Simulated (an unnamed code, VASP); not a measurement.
**C in VASP and in the unnamed code**

File INCAR:

```
SYSTEM = C
PREC = Accurate ; ENCUT = 1300
EDIFF = 1E-6 ; ISMEAR = 0
SIGMA = 0.05 ; LREAL = .False.
LASPH = .True. ; NELM = 120
ALGO = Normal ; ISIF = 2
LWAVE = .False. ; LCHARG = .True.
GGA = CA ; LELF = .True.
LVHAR = .True. ; NBANDS = 11
GGA_COMPAT = .False.
```

Contents of KPOINTS:

```
Automatic mesh
0
Gamma
  12 12 12
  0 0 0
```

Contents of POSCAR:

```
C
1.0
    0.0000000000      1.7792436087      1.8226571528
    1.7792436087      0.0000000000      1.8226571528
    1.7792436087      1.7792436087      0.0000000000
C
2
Direct
    0.5000000000      0.5000000000      0.5000000000
    0.7500000000      0.7500000000      0.7500000000
```

Input for the unnamed code:

```yaml
crystal:
  lattice:
    - [0.0, 1.7792436087, 1.8226571528]
    - [1.7792436087, 0.0, 1.8226571528]
    - [1.7792436087, 1.7792436087, 0.0]
  atoms:
    - { symbol: C, position: [0.5, 0.5, 0.5] }
    - { symbol: C, position: [0.75, 0.75, 0.75] }
basis:
  ecutwfc: 520.0
kpoints:
  mp_grid: { grid: [12, 12, 12] }
hamiltonian:
  xc: lda
  pseudopotentials: { kind: paw, paw: { folder: soft_1 } }
scf:
  occupations: { method: gaussian, width: 0.05 }
output:
  forces: true
  stress: true
  eigenvalues: true
  write_density: true
  write_potential: true
  elf: true
  volumetric_format: npy
```

Alike in both runs: task single point; functional LDA; k mesh 12 × 12 × 12; occupations gaussian, width 0.05 eV; no spin polarisation.

```csv
,VASP,unnamed code
version,VASP 6.6.1,unnamed code
potentials or method,"VASP PAW LDA potentials, release 64 (C_h)","scalar-relativistic, plane waves, PAW"
plane-wave cutoff (eV),1300,520
valence electrons in the cell,8,8
```

VASP gave:

| Property | Result |
| --- | --- |
| gap on the k mesh at the Fermi level (eV) | 3.78 |
| least direct gap on the mesh (eV) | 5.28 |
| pressure (GPa) | -19.2 |
| traceless stress, the component that is largest in VASP (GPa) | -14.96 |

Task: What did the unnamed code give for the same quantities?

Result: gap on the k mesh at the Fermi level (eV): 3.79; least direct gap on the mesh (eV): 5.28; pressure (GPa): -20.1; traceless stress, the component that is largest in VASP (GPa): -14.97.

The unnamed code warns that its potentials were made for another functional, while VASP's fit it. LDA's correlation is that of Perdew and Zunger in VASP and of Perdew and Wang (1992) in the unnamed code.

Cost of the runs:

- unnamed code: 1.6 s of wall time on 1 thread of an Arm Neoverse V2, started by `dft run input.yaml --threads 1 --pin off --max-ram 2048MiB --backend cpu --events-out ev --progress --plain --runs-dir out`.

Each run was timed once on a shared host, so it is rough. A time includes anything else that the run computed. The unnamed code was a development build.
